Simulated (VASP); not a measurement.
Crystal: AgI2.

```xyz
3
Lattice="4.9460 0.0000 0.0000 -2.4730 4.2834 0.0000 0.0000 0.0000 5.3404" Properties=species:S:1:pos:R:3 pbc="T T T"
Ag    0.0000    0.0000    0.0000
I     0.0000    2.8556    2.6702
I     2.4730    1.4278    2.6702
```

| Item | Value |
| --- | --- |
| Program | VASP 6.6.1 |
| Task | relaxation of cell and atoms |
| Functional | PBE |
| Potentials or basis | VASP PAW PBE potentials, release 64 (Ag, I) |
| Cutoff | 600 eV |
| k mesh | 6 × 6 × 4 |
| Occupations | gaussian, width 0.1 eV |
| Spin | no spin polarisation |

At the start: pressure 6.9 GPa; volume 37.71 Å³/atom.

Problem. Where does the relaxation end?

Solution. Over 13 steps the energy falls by 515.5 meV/atom and the volume is 36.09 Å³/atom (-4.3 %); space group P6/mmm (No. 191, to 0.05 Å).

The path:
| step | energy change (eV) | largest force (eV/Å) | pressure (GPa) | volume (Å³) |
| --- | --- | --- | --- | --- |
| 1 | 0.0000 | 0.0000 | 6.88 | 113.14 |
| 2 | -1.0622 | 0.0000 | -0.68 | 140.59 |
| 3 | -1.0757 | 0.0000 | -0.99 | 143.31 |
| 4 | -1.0754 | 0.0000 | -1.49 | 148.79 |
| 5 | -1.0798 | 0.0000 | -1.20 | 145.53 |
| 6 | -1.1962 | 0.0000 | -1.30 | 139.31 |
| 7 | -1.4886 | 0.0000 | -1.32 | 120.48 |
| 8 | -1.4748 | 0.0000 | 11.52 | 82.00 |
| 9 | -1.5132 | 0.0000 | -1.18 | 116.90 |
| 10 | -1.5184 | 0.0000 | -1.04 | 114.32 |
| 11 | -1.5399 | 0.0000 | 0.62 | 104.98 |
| 12 | -1.5448 | 0.0000 | 0.06 | 107.63 |
| 13 | -1.5465 | 0.0000 | 0.02 | 108.28 |

Final structure:
```yaml
crystal:
  lattice:
    - [5.61981, 0.00000, 0.00000]
    - [-2.80990, 4.86690, 0.00000]
    - [0.00000, 0.00000, 3.95893]
  atoms:
    - { symbol: Ag, position: [0.00000, 0.00000, 0.00000] }
    - { symbol: I, position: [0.33333, 0.66667, 0.50000] }
    - { symbol: I, position: [0.66667, 0.33333, 0.50000] }
```

Caveat: an odd number of electrons without spin polarisation forces a metal; a magnetic or distorted state may lie lower.

Run time: the PBE cell relaxation behind this (3 atoms in its input) needed 5.2 min (wall time) on one MPI rank of Intel Xeon Platinum 8488C (Sapphire Rapids). Command: `mpirun -np 1 vasp_std > vasp.out`. The host was shared, so the time is rough.
